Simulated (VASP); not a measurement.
Write the native input for VASP 6.6.1 that does the following.

| Item | Value |
| --- | --- |
| Task | single point |
| Functional | PBE |
| Dispersion | D3(BJ) |
| Potentials or basis | VASP PAW PBE potentials, release 64 (Ga_d, P) |
| Cutoff | 400 eV |
| k mesh | 9 × 9 × 1 |
| Occupations | gaussian, width 0.05 eV |
| Spin | no spin polarisation |
| Dipole correction | yes |
| Further INCAR settings | ALGO = Normal; EDIFF = 1e-06; NBANDS = 26; NELMDL = -8 |

The structure of GaP lies in POSCAR:

```
GaP
1.0
    3.8810979877      0.0000000000      0.0000000000
   -1.9405489939      3.3611294519      0.0000000000
    0.0000000000      0.0000000000     18.2908083458
Ga P
2 2
Direct
    0.3333333333      0.6666666667      0.2676428554
    1.0000000000      0.0000000000      0.5385660469
    0.6666666667      0.3333333333      0.2460252119
    0.6666666667      0.3333333333      0.5169484035
```

These files were run (other wordings do the same):

INCAR

```
PREC = Accurate ; ENCUT = 400
EDIFF = 1E-6 ; ISMEAR = 0
SIGMA = 0.05 ; LREAL = False
LASPH = True ; NELM = 120
ALGO = Normal ; ISIF = 2
LWAVE = False ; LCHARG = False
LDIPOL = True ; IDIPOL = 3
DIPOL = 0.5 0.5 0.392 ; GGA = PE
IVDW = 12 ; NBANDS = 26
GGA_COMPAT = False ; NELMDL = -8
```

KPOINTS

```
Automatic mesh
0
Gamma
  9 9 1
```

Potentials or basis: VASP PAW PBE potentials, release 64 (Ga_d, P).

Command:

```console
$ cat potpaw_PBE.64/Ga_d/POTCAR potpaw_PBE.64/P/POTCAR > POTCAR
$ mpirun -np 1 vasp_std > vasp.out
```

It gave:

```yaml
Largest_force: 0.048 eV/Å
Band_gap_on_the_k_mesh: 0.98 eV, indirect (least direct gap 1.40 eV)
Dispersion_energy_per_atom: -0.155 eV
```

It took 110 s on 1 thread of Intel(R) Xeon(R) 6975P-C (Granite Rapids), with other jobs on the host, peak memory 0.31 GiB.
